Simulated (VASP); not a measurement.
# BaTe: single point with LDA

Crystal: BaTe.

```
Ba Te
1.0
     4.89537    0.00000    0.00000
    -2.44769    4.23952    0.00000
     0.00000    0.00000    8.58407
Ba Te
2 2
Direct
  0.00000 0.00000 0.00000
  0.00000 0.00000 0.50000
  0.33333 0.66667 0.25000
  0.66667 0.33333 0.75000
```

```json
{
  "Program": "VASP 6.6.1",
  "Task": "single point",
  "Functional": "LDA",
  "Potentials or basis": "VASP PAW LDA potentials, release 64 (Ba_sv, Te)",
  "Cutoff": "520 eV",
  "k mesh": "6 × 6 × 4",
  "Occupations": "gaussian, width 0.01 eV",
  "Spin": "no spin polarisation"
}
```

The pressure is -2.0 GPa and the band gap on the k mesh is 1.53 eV (least direct gap 1.58 eV).

Stress tensor (GPa, compression positive):
```
-1.97  0.00  0.00
 0.00 -1.97  0.00
 0.00  0.00 -2.13
```

Levels at points of the mesh, in eV from the valence-band top:
| k point | band 14 | band 15 | band 16 | band 17 | band 18 | band 19 |
| --- | --- | --- | --- | --- | --- | --- |
| (0.00, 0.00, 0.00) | -0.24 | 0.00 | 0.00 | 1.58 | 2.50 | 2.94 |
| (0.50, 0.00, 0.00) | -1.07 | -0.77 | -0.37 | 1.53 | 2.83 | 4.39 |
| (0.00, 0.00, 0.50) | -0.58 | -0.58 | -0.58 | 2.86 | 2.86 | 3.44 |
| (0.50, 0.00, 0.50) | -1.00 | -0.77 | -0.77 | 2.34 | 2.34 | 4.01 |

It took 28 s on 1 thread of Intel(R) Xeon(R) 6975P-C (Granite Rapids), on a shared host, peak memory 0.26 GiB.

Caveat: spin-orbit coupling is left out, which moves the levels of the heavy elements. A k mesh can miss the band edges.
